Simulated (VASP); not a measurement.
# Cs2B in VASP: single point with PBE

Aim: the single point of Cs2B with PBE.

Everything below comes from runs of VASP 6.6.1. Logs are shortened: lines on timing, memory, paths and dates and some standing lists are left out, and cuts for length are marked.

## Step 1: The cell of the first run

The typed cell holds 3 atoms: a = 4.196 Å, b = 4.196 Å, c = 6.831 Å, α = 90.00°, β = 90.00°, γ = 120.00°.

## Step 2: Single point, PBE

POSCAR reads:

```
Cs2B
1.0
    4.1963740000      0.0000000000      0.0000000000
   -2.0981870000      3.6341680000      0.0000000000
    0.0000000000      0.0000000000      6.8310650000
Cs B
2 1
Direct
    0.3333000000      0.6667000000      0.2300000000
    0.6667000000      0.3333000000      0.7700000000
    0.0000000000      0.0000000000      0.0000000000
```

INCAR.step1 reads:

```
ALGO = Normal
EDIFF = 1E-6
ENCUT = 420
GGA = PE
GGA_COMPAT = False
ISIF = 2
ISMEAR = 0
LASPH = True
LCHARG = True
LORBIT = 11
LREAL = False
LWAVE = False
NBANDS = 18
NEDOS = 2001
NELM = 120
PREC = Accurate
SIGMA = 0.0239
```

KPOINTS.step1 reads:

```
k-points
0
Gamma
  6 6 4
```

INCAR.step2 reads:

```
ALGO = Normal
EDIFF = 1E-6
ENCUT = 420
GGA = PE
GGA_COMPAT = False
ICHARG = 11
ISIF = 2
ISMEAR = -5
LASPH = True
LCHARG = False
LORBIT = 10
LREAL = False
LWAVE = False
NBANDS = 18
NEDOS = 1001
NELM = 120
PREC = Accurate
SIGMA = 0.0239
```

KPOINTS.step2 reads:

```
k-points
0
Gamma
  9 9 6
```

Potentials or basis: VASP PAW PBE potentials, release 64 (Cs_sv, B).

Command:

```
$ cat potpaw_PBE.64/Cs_sv/POTCAR potpaw_PBE.64/B/POTCAR > POTCAR
$ cp INCAR.step1 INCAR
$ cp KPOINTS.step1 KPOINTS
$ mpirun -np 1 vasp_std > vasp.out
$ cp INCAR.step2 INCAR
$ cp KPOINTS.step2 KPOINTS
$ mpirun -np 1 vasp_std > vasp.out
```

OUTCAR:

```text
EDIFF = 1E-6
   ENCUT = 420
   GGA = PE
   ICHARG = 11
   ISIF = 2
   ISMEAR = -5
   LASPH = True
   LORBIT = 10
   LREAL = False
   NELM = 120
   PREC = Accurate

 ion  position               nearest neighbor table
   1  0.333  0.667  0.230-
   2  0.667  0.333  0.770-
   3  0.000  0.000  0.000-

  LATTYP: Found a hexagonal cell.
 ALAT       =     4.1963740000
 C/A-ratio  =     1.6278494243

  Lattice vectors:

 A1 = (   4.1963740000,   0.0000000000,   0.0000000000)
 A2 = (  -2.0981870000,   3.6341680000,   0.0000000000)
 A3 = (   0.0000000000,   0.0000000000,   6.8310650000)

Analysis of symmetry for initial positions (statically):
=====================================================================
 Subroutine PRICEL returns:
 Original cell was already a primitive cell.

 Routine SETGRP: Setting up the symmetry group for a
 hexagonal supercell.

 Subroutine GETGRP returns: Found  4 space group operations
 (whereof  4 operations were pure point group operations)
 out of a pool of 24 trial point group operations.

The static configuration has the point symmetry C_2h.

Analysis of symmetry for dynamics (positions and initial velocities):
=====================================================================
 Subroutine PRICEL returns:
 Original cell was already a primitive cell.

 Routine SETGRP: Setting up the symmetry group for a
 hexagonal supercell.

 Subroutine GETGRP returns: Found  4 space group operations
 (whereof  4 operations were pure point group operations)
 out of a pool of 24 trial point group operations.

The dynamic configuration has the point symmetry C_2h.

 Subroutine INISYM returns: Found  4 space group operations
 (whereof  4 operations are pure point group operations),
 and found     1 'primitive' translations

----------------------------------------------------------------------------------------

                                     Primitive cell

  volume of cell :     104.1760

  direct lattice vectors                    reciprocal lattice vectors
     4.196374000  0.000000000  0.000000000     0.238300971  0.137583073  0.000000000
    -2.098187000  3.634168000  0.000000000     0.000000000  0.275166145  0.000000000
     0.000000000  0.000000000  6.831065000     0.000000000  0.000000000  0.146390058

  length of vectors
     4.196374000  4.196375310  6.831065000     0.275166231  0.275166145  0.146390058

  position of ions in fractional coordinates (direct lattice)
     0.333300000  0.666700000  0.230000000
     0.666700000  0.333300000  0.770000000
     0.000000000  0.000000000  0.000000000

  ion indices of the primitive-cell ions
   primitive index   ion index
                 1           1
                 2           2
                 3           3

----------------------------------------------------------------------------------------

 KPOINTS: k-points

Automatic generation of k-mesh.
 Grid dimensions read from file:
 generate k-points for:    9    9    6

 Generating k-lattice:

  Cartesian coordinates                     Fractional coordinates (reciprocal lattice)
     0.026477886  0.015287008  0.000000000     0.111111111  0.000000000  0.000000000
     0.000000000  0.030574016  0.000000000     0.000000000  0.111111111  0.000000000
     0.000000000  0.000000000  0.024398343     0.000000000  0.000000000  0.166666667

  Length of vectors
     0.030574026  0.030574016  0.024398343

  Shift w.r.t. Gamma in fractional coordinates (k-lattice)
     0.000000000  0.000000000  0.000000000

 TETIRR: Found    729 inequivalent tetrahedra from     2916

 Subroutine IBZKPT returns following result:
 ===========================================

 Found    140 irreducible k-points:

 Following reciprocal coordinates:
            Coordinates               Weight
  0.000000  0.000000  0.000000      1.000000
  0.111111 -0.000000  0.000000      4.000000
 -0.111111  0.111111  0.000000      2.000000
  0.222222  0.000000  0.000000      4.000000
 -0.222222  0.222222  0.000000      2.000000
  0.333333 -0.000000  0.000000      4.000000
[... 16 lines left out ...]
 -0.222222 -0.444444  0.000000      4.000000
  0.444444  0.333333  0.000000      4.000000
 [... further k-points ...]
   k-points           NKPTS =    140   k-points in BZ     NKDIM =    140   number of bands    NBANDS=     18
   number of dos      NEDOS =   1001   number of ions     NIONS =      3
   total plane-waves  NPLWV =  37632
   dimension x,y,z NGX =    28 NGY =   28 NGZ =   48
   dimension x,y,z NGXF=    56 NGYF=   56 NGZF=   96
   ions per type =               2   1
   NGX,Y,Z   is equivalent  to a cutoff of  11.09, 11.09, 11.68 a.u.
   NGXF,Y,Z  is equivalent  to a cutoff of  22.19, 22.19, 23.36 a.u.
 SYSTEM =  unknown system
   PREC   = accura    normal or accurate (medium, high low for compatibility)
   ISTART =      0    job   : 0-new  1-cont  2-samecut
   ICHARG =     11    charge: 1-file 2-atom 10-const
   ISPIN  =      1    spin polarized calculation?
   LNONCOLLINEAR =      F non collinear calculations
   LSORBIT =      F    spin-orbit coupling
   LASPH  =      T    aspherical Exc in radial PAW
   ENCUT  =  420.0 eV  30.87 Ry    5.56 a.u.   7.01  7.01 11.41*2*pi/ulx,y,z
   NELM   =    120;   NELMIN=  2; NELMDL=  0     # of ELM steps
   EDIFF  = 0.1E-05   stopping-criterion for ELM
   LREAL  =      F    real-space projection
   EDIFFG = 0.1E-04   stopping-criterion for IOM
   NSW    =      0    number of steps for IOM
   IBRION =     -1    ionic relax: 0-MD 1-quasi-New 2-CG
   NFREE  =      0    steps in history (QN), initial steepest desc. (CG)
   ISIF   =      2    stress and relaxation
   ISYM   =      2    0-nonsym 1-usesym 2-fastsym
   POTIM  = 0.5000    time-step for ionic-motion
   TEBEG  =    0.0;   TEEND  =   0.0 temperature during run
   PSTRESS=    0.0 pullay stress
   NELECT =      21.0000    total number of electrons
   NUPDOWN=      -1.0000    fix difference up-down
   EMIN   =  10.00;   EMAX   =-10.00  energy-range for DOS
   EFERMI =   0.00;   METHOD = LEGACY
   ISMEAR =    -5;   SIGMA  =   0.02  broadening in eV -4-tet -1-fermi 0-gaus
   EFERMI_NEDOS =   21; number of points for ismear=-14 and -15
   IALGO  =     38    algorithm
   IMIX   =      4    mixing-type and parameters
     AMIX     =   0.40;   BMIX     =  1.00
     AMIX_MAG =   1.60;   BMIX_MAG =  1.00
  volume/ion in A,a.u.               =      34.73       234.34
  Fermi-wavevector in a.u.,A,eV,Ry     =   0.959899  1.813945 12.536483  0.921405
  Thomas-Fermi vector in A             =   2.089135
   LORBIT       =     10    0 simple, 1 ext, 2 COOP (PROOUT), +10 PAW based schemes
   GGA     = PE    functional components
   LHFCALC =     F    Hartree Fock is set to
   AEXX    =    0.0000 exact exchange contribution
   IVDW    =     0    specifies the selected vdW correction
   LEPSILON=     F    determine dielectric tensor
   LRPA    =     F    only Hartree local field effects (RPA)
 non-spin polarized calculation
 Fermi weights with tetrahedron method with Bloechl corrections
  energy-cutoff  :      420.00
  volume of cell :      104.18
 maximum number of plane-waves:      2048

 number of electron      21.0000003 magnetization

 Free energy of the ion-electron system (eV)
  ---------------------------------------------------
  ext. energy  EPLUGINS =         0.00000000
  ---------------------------------------------------
  free energy    TOTEN  =        -3.25907419 eV

  energy without entropy =       -3.25907419  energy(sigma->0) =       -3.25907419

 E-fermi :   3.0975     XC(G=0):  -8.3770

 val. band max:        3.1181196377   @ k =  -0.2222   0.2222   0.5000
 cond. band min:       3.0903655898   @ k =   0.2222   0.2222   0.5000
 fundamental gap:     -0.0277540479
 Fermi energy:         3.0975107293

 k-point     1 :       0.0000    0.0000    0.0000
  band No.  band energies     occupation
      1     -19.7276      2.00000
      2     -19.4906      2.00000
      3      -7.7586      2.00000
      4      -6.0682      2.00000
      5      -6.0681      2.00000
      6      -5.9136      2.00000
[... 10 lines left out ...]
     17       7.0125      0.00000
     18       7.8307      0.00000

 k-point     2 :       0.1111   -0.0000    0.0000
  band No.  band energies     occupation
      1     -19.7063      2.00000
      2     -19.4814      2.00000
      3      -7.7059      2.00000
      4      -6.2787      2.00000
      5      -6.1420      2.00000
      6      -6.0813      2.00000
[... 10 lines left out ...]
     17       7.1556      0.00000
     18       7.6008      0.00000

 k-point     3 :      -0.1111    0.1111    0.0000
  band No.  band energies     occupation
      1     -19.7063      2.00000
      2     -19.4814      2.00000
      3      -7.7059      2.00000
      4      -6.2787      2.00000
      5      -6.1421      2.00000
      6      -6.0814      2.00000
[... 10 lines left out ...]
     17       7.1556      0.00000
     18       7.5989      0.00000

 k-point     4 :       0.2222    0.0000    0.0000
  band No.  band energies     occupation
      1     -19.6497      2.00000
      2     -19.4597      2.00000
      3      -7.5780      2.00000
      4      -6.7422      2.00000
      5      -6.4262      2.00000
      6      -6.2891      2.00000
[... 10 lines left out ...]
     17       7.5635      0.00000
     18       8.1386      0.00000

 k-point     5 :      -0.2222    0.2222    0.0000
  band No.  band energies     occupation
      1     -19.6497      2.00000
      2     -19.4597      2.00000
      3      -7.5780      2.00000
      4      -6.7424      2.00000
      5      -6.4262      2.00000
      6      -6.2892      2.00000
[... 10 lines left out ...]
     17       7.5633      0.00000
     18       8.1407      0.00000

 k-point     6 :       0.3333   -0.0000    0.0000
  band No.  band energies     occupation
      1     -19.5781      2.00000
      2     -19.4405      2.00000
      3      -7.5365      2.00000
      4      -7.0838      2.00000
      5      -6.7139      2.00000
      6      -6.4295      2.00000
[... 10 lines left out ...]
     17       8.2681      0.00000
     18       8.5172      0.00000

 k-point     7 :      -0.3333    0.3333    0.0000
  band No.  band energies     occupation
      1     -19.5782      2.00000
      2     -19.4404      2.00000
      3      -7.5365      2.00000
      4      -7.0841      2.00000
      5      -6.7138      2.00000
      6      -6.4295      2.00000
[... 10 lines left out ...]
     17       8.2678      0.00000
     18       8.5171      0.00000

 k-point     8 :       0.4444    0.0000    0.0000
  band No.  band energies     occupation
      1     -19.5222      2.00000
      2     -19.4362      2.00000
      3      -7.6815      2.00000
      4      -7.1798      2.00000
      5      -6.7414      2.00000
      6      -6.5126      2.00000
[... 10 lines left out ...]
     17       8.3643      0.00000
     18       9.4229      0.00000
[... 229 lines left out ...]
     17       8.2768      0.00000
     18       9.7581      0.00000

 k-point    20 :       0.2222    0.2222    0.0000
  band No.  band energies     occupation
      1     -19.5429      2.00000
      2     -19.4354      2.00000
      3      -7.5162      2.00000
      4      -6.9959      2.00000
      5      -6.9091      2.00000
      6      -6.4322      2.00000
[... 10 lines left out ...]
     17       8.4213      0.00000
     18       8.9668      0.00000

 k-point    21 :      -0.2222    0.4444    0.0000
  band No.  band energies     occupation
      1     -19.5429      2.00000
      2     -19.4354      2.00000
      3      -7.5163      2.00000
      4      -6.9958      2.00000
      5      -6.9095      2.00000
      6      -6.4321      2.00000
[... 10 lines left out ...]
     17       8.4232      0.00000
     18       8.9811      0.00000

 k-point    22 :       0.3333    0.2222    0.0000
  band No.  band energies     occupation
      1     -19.4928      2.00000
      2     -19.4391      2.00000
      3      -7.5787      2.00000
      4      -7.0566      2.00000
      5      -6.8647      2.00000
      6      -6.5941      2.00000
[... 10 lines left out ...]
     17       8.4499      0.00000
     18       9.3253      0.00000

 k-point    23 :      -0.2222   -0.4444    0.0000
  band No.  band energies     occupation
      1     -19.4928      2.00000
      2     -19.4391      2.00000
      3      -7.5787      2.00000
      4      -7.0565      2.00000
      5      -6.8651      2.00000
      6      -6.5940      2.00000
[... 10 lines left out ...]
     17       8.4486      0.00000
     18       9.0416      0.00000

 k-point    24 :       0.4444    0.3333    0.0000
  band No.  band energies     occupation
      1     -19.4929      2.00000
      2     -19.4390      2.00000
      3      -7.5787      2.00000
      4      -7.0567      2.00000
      5      -6.8649      2.00000
      6      -6.5941      2.00000
[... 10 lines left out ...]
     17       8.4492      0.00000
     18       9.0421      0.00000

 [... further k-points ...]
[... 5 lines left out ...]
  --------------------------------------------------------------------------------------
  -------------------------------------------------------------------------------------
  Total        5.9213060      5.9231507      3.4207939      0.0015933      0.0008647     -0.0014978
  in kB       91.0668853     91.0952554     52.6101922      0.0245036      0.0132990     -0.0230347
  external PRESSURE =      78.2574443 kB  Pullay stress =       0.0000000 kB

 VOLUME and BASIS-vectors are now :
 -----------------------------------------------------------------------------
  energy-cutoff  :      420.00
  volume of cell :      104.18
      direct lattice vectors                 reciprocal lattice vectors
     4.196374000  0.000000000  0.000000000     0.238300971  0.137583073  0.000000000
    -2.098187000  3.634168000  0.000000000     0.000000000  0.275166145  0.000000000
     0.000000000  0.000000000  6.831065000     0.000000000  0.000000000  0.146390058

 POSITION                                       TOTAL-FORCE (eV/Angst)
 -----------------------------------------------------------------------------------
     -0.00021      2.42290      1.57114         0.001869     -0.001079      0.868771
      2.09840      1.21127      5.25992        -0.001869      0.001079     -0.868771
      0.00000      0.00000      0.00000        -0.000000      0.000000      0.000000
 -----------------------------------------------------------------------------------
    total drift:                                0.000000     -0.000000     -0.000000

  FREE ENERGIE OF THE ION-ELECTRON SYSTEM (eV)
  ---------------------------------------------------
  free  energy   TOTEN  =        -3.2590741890 eV

  energy  without entropy=       -3.2590741890  energy(sigma->0) =       -3.25907419

 total charge

# of ion       s       p       d       tot
------------------------------------------
    1        1.877   4.586   0.135   6.597
    2        1.877   4.586   0.135   6.597
    3        0.865   0.720   0.000   1.585
--------------------------------------------------
tot          4.619   9.891   0.269  14.780
```

Run time: 2.1 min. Hardware: 1 thread of Intel Xeon (Emerald Rapids), shared host; peak memory 0.29 GiB.

Results:

| Property | Result |
| --- | --- |
| Valence electrons inside the program's atomic spheres | Cs 6.60; B 1.58 |

Caveat: spin-orbit coupling is left out, which moves the levels of the heavy elements.
